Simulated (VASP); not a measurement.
# Si (P6_3/mmc) in VASP: further runs

Aim: see how the results for Si move with the level of theory and the settings. Levels: PBEsol, LDA, PBE. Tasks: single point.

All numbers are computed with VASP 6.6.1; they aren't measurements. Logs are shortened: lines on timing, memory, paths and dates and some standing lists are left out, and cuts for length are marked.

## 1. The cell of the first run

The structure is hexagonal, space group P6_3/mmc (No. 194). The conventional cell has a = 3.832 Å, b = 3.832 Å, c = 6.341 Å, α = 90.00°, β = 90.00°, γ = 120.00°. Within 3.1 Å of Si (site symmetry 3m) lie 4 Si at 2.35 to 2.37 Å.

## 2. Single point, PBEsol

File INCAR:

```
SYSTEM = Si
ALGO = Normal ; EDIFF = 1E-6
ENCUT = 500 ; GGA = PS
GGA_COMPAT = .False. ; ISIF = 2
ISMEAR = 0 ; LASPH = .True.
LCHARG = .False. ; LREAL = .False.
LWAVE = .False. ; NBANDS = 16
NELM = 120 ; PREC = Accurate
SIGMA = 0.01
```

File KPOINTS:

```
k-points
0
Gamma
  3 3 2
  0 0 0
```

File POSCAR:

```
Si
1.0
    3.8321295414      0.0000000000      0.0000000000
   -1.9160647707      3.3187215334      0.0000000000
    0.0000000000      0.0000000000      6.3412168871
Si
4
Direct
    0.3333333333      0.6666666667      0.0005609413
    0.6666666667      0.3333333333      0.5005609413
    0.3333333333      0.6666666667      0.3744390587
    0.6666666667      0.3333333333      0.8744390587
```

Potentials or basis: VASP PAW PBE potentials, release 64 (Si).

Command:

```
> cat potpaw_PBE.64/Si/POTCAR > POTCAR
> mpirun -np 1 vasp_std > vasp.out
```

OUTCAR:

```text
SYSTEM = Si
   EDIFF = 1E-6
   ENCUT = 500
   GGA = PS
   ISIF = 2
   ISMEAR = 0
   LASPH = .True.
   LREAL = .False.
   NELM = 120
   PREC = Accurate

 ion  position               nearest neighbor table
   1  0.333  0.667  0.001-   4 2.35   4 2.35   4 2.35   3 2.37
   2  0.667  0.333  0.501-   3 2.35   3 2.35   3 2.35   4 2.37
   3  0.333  0.667  0.374-   2 2.35   2 2.35   2 2.35   1 2.37
   4  0.667  0.333  0.874-   1 2.35   1 2.35   1 2.35   2 2.37

  LATTYP: Found a hexagonal cell.
 ALAT       =     3.8321295414
 C/A-ratio  =     1.6547501379

  Lattice vectors:

 A1 = (   3.8321295414,   0.0000000000,   0.0000000000)
 A2 = (  -1.9160647707,   3.3187215334,   0.0000000000)
 A3 = (   0.0000000000,   0.0000000000,   6.3412168871)

Analysis of symmetry for initial positions (statically):
=====================================================================
 Subroutine PRICEL returns:
 Original cell was already a primitive cell.

 Routine SETGRP: Setting up the symmetry group for a
 hexagonal supercell.

 Subroutine GETGRP returns: Found 24 space group operations
 (whereof  6 operations were pure point group operations)
 out of a pool of 24 trial point group operations.

The static configuration has the point symmetry C_3v.
 The point group associated with its full space group is D_6h.

Analysis of symmetry for dynamics (positions and initial velocities):
=====================================================================
 Subroutine PRICEL returns:
 Original cell was already a primitive cell.

 Routine SETGRP: Setting up the symmetry group for a
 hexagonal supercell.

 Subroutine GETGRP returns: Found 24 space group operations
 (whereof  6 operations were pure point group operations)
 out of a pool of 24 trial point group operations.

The dynamic configuration has the point symmetry C_3v.
 The point group associated with its full space group is D_6h.

 Subroutine INISYM returns: Found 24 space group operations
 (whereof  6 operations are pure point group operations),
 and found     1 'primitive' translations

----------------------------------------------------------------------------------------

                                     Primitive cell

[... 72 lines left out ...]
   LASPH  =      T    aspherical Exc in radial PAW
   ENCUT  =  500.0 eV  36.75 Ry    6.06 a.u.   6.99  6.99 11.56*2*pi/ulx,y,z
   NELM   =    120;   NELMIN=  2; NELMDL= -5     # of ELM steps
   EDIFF  = 0.1E-05   stopping-criterion for ELM
   LREAL  =      F    real-space projection
   EDIFFG = 0.1E-04   stopping-criterion for IOM
   NSW    =      0    number of steps for IOM
   IBRION =     -1    ionic relax: 0-MD 1-quasi-New 2-CG
   NFREE  =      0    steps in history (QN), initial steepest desc. (CG)
   ISIF   =      2    stress and relaxation
   ISYM   =      2    0-nonsym 1-usesym 2-fastsym
   POTIM  = 0.5000    time-step for ionic-motion
   TEBEG  =    0.0;   TEEND  =   0.0 temperature during run
   PSTRESS=    0.0 pullay stress
   NELECT =      16.0000    total number of electrons
   NUPDOWN=      -1.0000    fix difference up-down
   EMIN   =  10.00;   EMAX   =-10.00  energy-range for DOS
   EFERMI =   0.00;   METHOD = LEGACY
   ISMEAR =     0;   SIGMA  =   0.01  broadening in eV -4-tet -1-fermi 0-gaus
   EFERMI_NEDOS =   21; number of points for ismear=-14 and -15
   IALGO  =     38    algorithm
   IMIX   =      4    mixing-type and parameters
     AMIX     =   0.40;   BMIX     =  1.00
     AMIX_MAG =   1.60;   BMIX_MAG =  1.00
  volume/ion in A,a.u.               =      20.16       136.06
  Fermi-wavevector in a.u.,A,eV,Ry     =   0.954817  1.804343 12.404107  0.911676
  Thomas-Fermi vector in A             =   2.083599
   LORBIT       =      0    0 simple, 1 ext, 2 COOP (PROOUT), +10 PAW based schemes
   GGA     = PS    functional components
   LHFCALC =     F    Hartree Fock is set to
   AEXX    =    0.0000 exact exchange contribution
   IVDW    =     0    specifies the selected vdW correction
   LEPSILON=     F    determine dielectric tensor
   LRPA    =     F    only Hartree local field effects (RPA)
 non-spin polarized calculation
 Gauss-broadening in eV      SIGMA  =   0.01
  energy-cutoff  :      500.00
  volume of cell :       80.65
 maximum number of plane-waves:      2058
 NGX is ok and might be reduce to    28
   NGX = 13   NGY = 13   NGZ = 23

 number of electron      16.0000000 magnetization

 Free energy of the ion-electron system (eV)
  ---------------------------------------------------
  ext. energy  EPLUGINS =         0.00000000
  ---------------------------------------------------
  free energy    TOTEN  =       -22.29324632 eV

  energy without entropy =      -22.29324632  energy(sigma->0) =      -22.29324632

 E-fermi :   6.0979     XC(G=0):  -9.4934

 val. band max:        6.0439802776   @ k =   0.0000   0.0000   0.0000
 cond. band min:       6.6347908640   @ k =   0.3333  -0.0000   0.0000
 fundamental gap:      0.5908105864
 Fermi energy:         6.0979383786

 k-point     1 :       0.0000    0.0000    0.0000
  band No.  band energies     occupation
      1      -6.1919      2.00000
      2      -3.8963      2.00000
      3      -1.2388      2.00000
      4       4.5144      2.00000
      5       4.5144      2.00000
      6       5.6681      2.00000
[... 91 lines left out ...]
      3      -1.4098      2.00000
      4      -1.4098      2.00000
      5       1.4798      2.00000
      6       1.4798      2.00000
[... 8 lines left out ...]
     15      12.2334      0.00000
     16      12.2334      0.00000

------------------------ aborting loop because EDIFF is reached ----------------------------------------

  FORCE on cell =-STRESS in cart. coord.  units (eV):
  Direction    XX          YY          ZZ          XY          YZ          ZX
  --------------------------------------------------------------------------------------
  -------------------------------------------------------------------------------------
  Total        0.8845802      0.8845802     -0.7357271      0.0000000     -0.0000000     -0.0000000
  in kB       17.5737407     17.5737407    -14.6165124      0.0000000     -0.0000000     -0.0000000
  external PRESSURE =       6.8436564 kB  Pullay stress =       0.0000000 kB

 VOLUME and BASIS-vectors are now :
 -----------------------------------------------------------------------------
  energy-cutoff  :      500.00
  volume of cell :       80.65
      direct lattice vectors                 reciprocal lattice vectors
     3.832129541  0.000000000  0.000000000     0.260951513  0.150660426  0.000000000
    -1.916064771  3.318721533  0.000000000     0.000000000  0.301320852  0.000000000
     0.000000000  0.000000000  6.341216887     0.000000000  0.000000000  0.157698438

 POSITION                                       TOTAL-FORCE (eV/Angst)
 -----------------------------------------------------------------------------------
     -0.00000      2.21248      0.00356        -0.000000      0.000000     -0.117807
      1.91606      1.10624      3.17417         0.000000     -0.000000     -0.117807
     -0.00000      2.21248      2.37440        -0.000000      0.000000      0.117807
      1.91606      1.10624      5.54501         0.000000     -0.000000      0.117807
 -----------------------------------------------------------------------------------
    total drift:                               -0.000000      0.000000     -0.000000

  FREE ENERGIE OF THE ION-ELECTRON SYSTEM (eV)
  ---------------------------------------------------
  free  energy   TOTEN  =       -22.2932463232 eV

  energy  without entropy=      -22.2932463232  energy(sigma->0) =      -22.29324632
```

OSZICAR:

```text
N       E                     dE             d eps       ncg     rms          rms(c)
DAV:   1     0.249700394930E+02    0.24970E+02   -0.56737E+03   192   0.770E+02
DAV:   2    -0.208778795142E+02   -0.45848E+02   -0.40295E+02   264   0.125E+02
DAV:   3    -0.227885343182E+02   -0.19107E+01   -0.18912E+01   272   0.227E+01
DAV:   4    -0.228111695402E+02   -0.22635E-01   -0.22633E-01   224   0.313E+00
DAV:   5    -0.228115672640E+02   -0.39772E-03   -0.39771E-03   264   0.393E-01    0.714E+00
DAV:   6    -0.224545885412E+02    0.35698E+00   -0.13333E-01   224   0.170E+00    0.430E+00
DAV:   7    -0.222908429417E+02    0.16375E+00   -0.27030E-01   224   0.249E+00    0.265E-01
DAV:   8    -0.222928903697E+02   -0.20474E-02   -0.19577E-02   232   0.713E-01    0.105E-01
DAV:   9    -0.222931336227E+02   -0.24325E-03   -0.51349E-04   272   0.128E-01    0.823E-02
DAV:  10    -0.222932468133E+02   -0.11319E-03   -0.13931E-04   224   0.592E-02    0.240E-02
DAV:  11    -0.222932454080E+02    0.14053E-05   -0.26527E-06   248   0.888E-03    0.606E-03
DAV:  12    -0.222932464113E+02   -0.10033E-05   -0.91201E-07   192   0.517E-03    0.174E-03
DAV:  13    -0.222932463232E+02    0.88105E-07   -0.16372E-07   128   0.227E-03
   1 F= -.22293246E+02 E0= -.22293246E+02  d E =-.142166E-15
```

Wall time 5.8 s (1 thread of AMD EPYC 7R13 (Zen 3), shared host); peak memory 0.14 GiB.

What came out:

```
Free energy            : -22.2932 eV
Pressure               : 0.7 GPa
Largest force          : 0.118 eV/Å
Band gap on the k mesh : 0.59 eV, indirect (least direct gap 0.92 eV)
```

Forces in eV/Å, atoms in the order of the input:
```
Si   0.000  0.000 -0.118
Si   0.000  0.000 -0.118
Si   0.000  0.000  0.118
Si   0.000  0.000  0.118
```

Levels at points of the mesh, in eV from the valence-band top:
```csv
k point,band 4,band 5,band 6,band 7,band 8,band 9,band 10,band 11,band 12,band 13
"(0.00, 0.00, 0.00)",-1.53,-1.53,-0.38,0.00,0.00,0.92,1.92,1.92,2.24,3.44
"(0.00, 0.00, 0.50)",-4.29,-0.94,-0.94,-0.94,-0.94,1.70,1.70,2.89,2.89,2.89
```

Caveat: the k points lie up to 0.63 Å⁻¹ apart; the PAW data sets were made with another functional, which shifts forces and pressure a little. A k mesh can miss the band edges.

## 3. Single point, LDA

File INCAR:

```
PREC = Accurate
ENCUT = 500
EDIFF = 1E-6
ISMEAR = 0
SIGMA = 0.01
LREAL = F
LASPH = T
NELM = 120
ALGO = Normal
ISIF = 2
LWAVE = F
LCHARG = F
NBANDS = 16
GGA_COMPAT = F
```

File KPOINTS:

```
Automatic mesh
0
Gamma
  3 3 2
```

POSCAR is that of step 2.

Potentials or basis: VASP PAW LDA potentials, release 64 (Si).

Command:

```
> cat potpaw_LDA.64/Si/POTCAR > POTCAR
> mpirun -np 1 vasp_std > vasp.out
```

Wall time 4.5 s (1 thread of AMD EPYC 7R13 (Zen 3), shared host); peak memory 0.11 GiB.

The run converged. Its results:

- Free energy: -23.1337 eV
- Pressure: -1.1 GPa
- Largest force: 0.122 eV/Å
- Band gap on the k mesh: 0.59 eV, indirect (least direct gap 0.89 eV)

Forces in eV/Å, atoms in the order of the input:
```
Si   0.000  0.000 -0.122
Si   0.000  0.000 -0.122
Si   0.000  0.000  0.122
Si   0.000  0.000  0.122
```

Stress tensor (GPa, compression positive):
```
-0.01  0.00  0.00
 0.00 -0.01  0.00
 0.00  0.00 -3.13
```

Levels at points of the mesh, in eV from the valence-band top:
```csv
k point,band 5,band 6,band 7,band 8,band 9,band 10,band 11,band 12
"(0.00, 0.00, 0.00)",-1.51,-0.37,0.00,0.00,0.89,1.93,1.93,2.23
"(0.00, 0.00, 0.50)",-0.92,-0.92,-0.92,-0.92,1.67,1.67,2.91,2.91
```

Caveat: the k points lie up to 0.63 Å⁻¹ apart.

## 4. Single point, PBE

File INCAR:

```
SYSTEM = Si
ALGO     = Normal         ! electronic algorithm
EDIFF    = 1E-6           ! SCF threshold, eV
ENCUT    = 500            ! plane-wave cutoff, eV
GGA      = PE             ! functional
GGA_COMPAT= .False.      
ISIF     = 2              ! what is computed and relaxed
ISMEAR   = 0              ! smearing method
LASPH    = .True.         ! aspherical terms in the spheres
LCHARG   = .False.        ! write CHGCAR
LREAL    = .False.        ! projectors in reciprocal space
LWAVE    = .False.        ! write WAVECAR
NBANDS   = 16             ! bands
NELM     = 120            ! most SCF steps
PREC     = Accurate       ! precision mode
SIGMA    = 0.01           ! smearing width, eV
```

File KPOINTS:

```
k-points
0
Gamma
  6 6 2
  0 0 0
```

POSCAR is that of step 3.

Potentials or basis: VASP PAW PBE potentials, release 64 (Si).

Command:

```
> cat potpaw_PBE.64/Si/POTCAR > POTCAR
> mpirun -np 1 vasp_std > vasp.out
```

Run time: 10 s. Hardware: 1 thread of AMD EPYC 7R13 (Zen 3), shared host; peak memory 0.14 GiB.

The run converged. Its results:

| Item | Value |
| --- | --- |
| Free energy | -21.6440 eV |
| Pressure | 1.3 GPa |
| Largest force | 0.041 eV/Å |
| Band gap on the k mesh | 0.42 eV, indirect (least direct gap 1.04 eV) |

Forces on the atoms (eV/Å):
```
Si   0.000  0.000 -0.041
Si   0.000  0.000 -0.041
Si   0.000  0.000  0.041
Si   0.000  0.000  0.041
```

Stress tensor (GPa, compression positive):
```
1.41 0.00 0.00
0.00 1.41 0.00
0.00 0.00 0.99
```

Levels at points of the mesh, in eV from the valence-band top:
| k point | band 5 | band 6 | band 7 | band 8 | band 9 | band 10 | band 11 | band 12 |
| --- | --- | --- | --- | --- | --- | --- | --- | --- |
| (0.00, 0.00, 0.00) | -1.51 | -0.36 | 0.00 | 0.00 | 1.04 | 2.01 | 2.01 | 2.32 |
| (0.50, 0.00, 0.00) | -4.66 | -3.04 | -2.98 | -1.44 | 0.42 | 2.34 | 2.98 | 3.11 |
| (0.00, 0.00, 0.50) | -0.92 | -0.92 | -0.92 | -0.92 | 1.81 | 1.81 | 2.98 | 2.98 |
| (0.50, 0.00, 0.50) | -2.46 | -2.46 | -2.41 | -2.41 | 0.92 | 0.92 | 1.66 | 1.66 |

Caveat: the k points lie up to 0.50 Å⁻¹ apart.

## 5. Single point, PBE

File INCAR:

```
PREC = Accurate ; ENCUT = 500
EDIFF = 1E-6 ; ISMEAR = 0
SIGMA = 0.01 ; LREAL = F
LASPH = T ; NELM = 120
ALGO = Normal ; ISIF = 2
LWAVE = F ; LCHARG = T
GGA = PE ; LELF = T
LVHAR = T ; NBANDS = 16
GGA_COMPAT = F
```

File KPOINTS:

```
Automatic mesh
0
Gamma
  6 6 2
```

POSCAR is that of step 4.

Command:

```
> cat potpaw_PBE.64/Si/POTCAR > POTCAR
> mpirun -np 1 vasp_std > vasp.out
```

Run time: 11 s. Hardware: 1 thread of AMD EPYC 7R13 (Zen 3), shared host; peak memory 0.15 GiB.

The run converged. Its results:

```yaml
Free_energy: -21.6440 eV
Pressure: 1.3 GPa
Largest_force: 0.041 eV/Å
Band_gap_on_the_k_mesh: 0.42 eV, indirect (least direct gap 1.04 eV)
```

Forces on the atoms (eV/Å):
```
Si   0.000  0.000 -0.041
Si   0.000  0.000 -0.041
Si   0.000  0.000  0.041
Si   0.000  0.000  0.041
```

Stress tensor (GPa, compression positive):
```
1.41 0.00 0.00
0.00 1.41 0.00
0.00 0.00 0.99
```

Levels at points of the mesh, in eV from the valence-band top:
| k point | band 6 | band 7 | band 8 | band 9 | band 10 | band 11 |
| --- | --- | --- | --- | --- | --- | --- |
| (0.00, 0.00, 0.00) | -0.36 | 0.00 | 0.00 | 1.04 | 2.01 | 2.01 |
| (0.50, 0.00, 0.00) | -3.04 | -2.98 | -1.44 | 0.42 | 2.34 | 2.98 |
| (0.00, 0.00, 0.50) | -0.92 | -0.92 | -0.92 | 1.81 | 1.81 | 2.98 |
| (0.50, 0.00, 0.50) | -2.46 | -2.41 | -2.41 | 0.92 | 0.92 | 1.66 |

Caveat: the k points lie up to 0.50 Å⁻¹ apart. A k mesh can miss the band edges.

[end of part 1 of 2]
